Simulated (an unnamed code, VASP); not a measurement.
**LiBe4: VASP beside the unnamed code**

```
Li Be
1.0
     3.58085    0.00000    0.00000
     0.00000    3.58085    0.00000
     0.00000    0.00000    3.58085
Li Be
1 4
Direct
  0.50000 0.50000 0.50000
  0.50000 0.00000 0.00000
  0.00000 0.50000 0.00000
  0.00000 0.00000 0.50000
  0.00000 0.00000 0.00000
```

Alike in both runs: task relaxation of cell and atoms; functional PBE; k mesh 5 × 5 × 5; occupations gaussian, width 0.2 eV; no spin polarisation.

|  | VASP | unnamed code |
| --- | --- | --- |
| version | VASP 6.6.1 | unnamed code |
| potentials or method | VASP PAW PBE potentials, release 64 (Li_sv, Be), cutoff 750 eV | scalar-relativistic, plane waves, PAW |
| valence electrons in the cell | 11 | 11 |

The unnamed code gave:

```
gap on the k mesh at the Fermi level, each at its own relaxed structure (eV) : none
relaxed volume (Å³/atom)                                                     : 11.19
relaxed length of the cell vector where the two differ most in proportion (Å)              : 3.825
```

Task: Estimate VASP's values.

Result: gap on the k mesh at the Fermi level, each at its own relaxed structure (eV): none; relaxed volume (Å³/atom): 11.37; relaxed length of the cell vector where the two differ most in proportion (Å): 3.845.

A gap of «none» marks a metal or a gap that the smearing closes.

Noted on VASP's run: the volume moved by over 15 %.

Time and hardware:

- unnamed code: 2.7 s of wall time on 1 thread of an Arm Neoverse V1, started by `dft run input.yaml --threads 1 --pin off --max-ram 2560MiB --backend cpu --events-out ev --progress --plain --runs-dir out`.

Each time is that of a single run on a host shared with other jobs, which can slow it. The unnamed code's time covers its whole relaxation, of 5 steps. The unnamed code was a development build.
